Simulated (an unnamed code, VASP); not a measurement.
PtSe2 in VASP and in the unnamed code

```
Pt Se
1.0
     3.74268    0.00000    0.00000
    -1.87134    3.24126    0.00000
     0.00000    0.00000    9.51708
Pt Se
2 4
Direct
  0.00000 0.00000 0.00000
  0.00000 0.00000 0.50000
  0.33333 0.66667 0.13225
  0.66667 0.33333 0.36775
  0.33333 0.66667 0.63225
  0.66667 0.33333 0.86775
```

Alike in both runs: task single point; functional LDA; k mesh 8 × 8 × 4; occupations gaussian, width 0.05 eV; collinear spin.

|  | VASP | unnamed code |
| --- | --- | --- |
| version | VASP 6.6.1 | unnamed code |
| potentials or method | VASP PAW LDA potentials, release 64 (Pt, Se) | scalar-relativistic, plane waves, PAW |
| plane-wave cutoff (eV) | 520 | 420 |
| valence electrons in the cell | 44 | 100 |

```tsv
	VASP	unnamed code	unnamed code less VASP
gap on the k mesh at the Fermi level (eV)	none	none	-
pressure (GPa)	0.4	0.0	-0.42
rms of the force components (eV/Å)	0.029	0.005	-0.0236
net moment per atom (μB)	0.00	0.00	0.000
```

LDA's correlation is that of Perdew and Zunger in VASP and of Perdew and Wang (1992) in the unnamed code. A gap of «none» marks a metal or a gap that the smearing closes. VASP's potentials hold 44 valence electrons a cell and the unnamed code's 100, so a difference there can come from the potentials and not from the codes. The unnamed code's warnings: seeded moment not kept.

Spin-orbit coupling is off throughout.

Run times:

- unnamed code: 27 s of wall time on 2 threads of an Intel Xeon at 2.5 GHz (Skylake/Cascade Lake), started by `dft run input.yaml --threads 2 --pin off --max-ram 5120MiB --backend cpu --events-out ev --progress --plain --runs-dir out`.

Each run was timed once on a shared host, so it is rough. A run may also have computed things that aren't shown. The unnamed code was a development build.
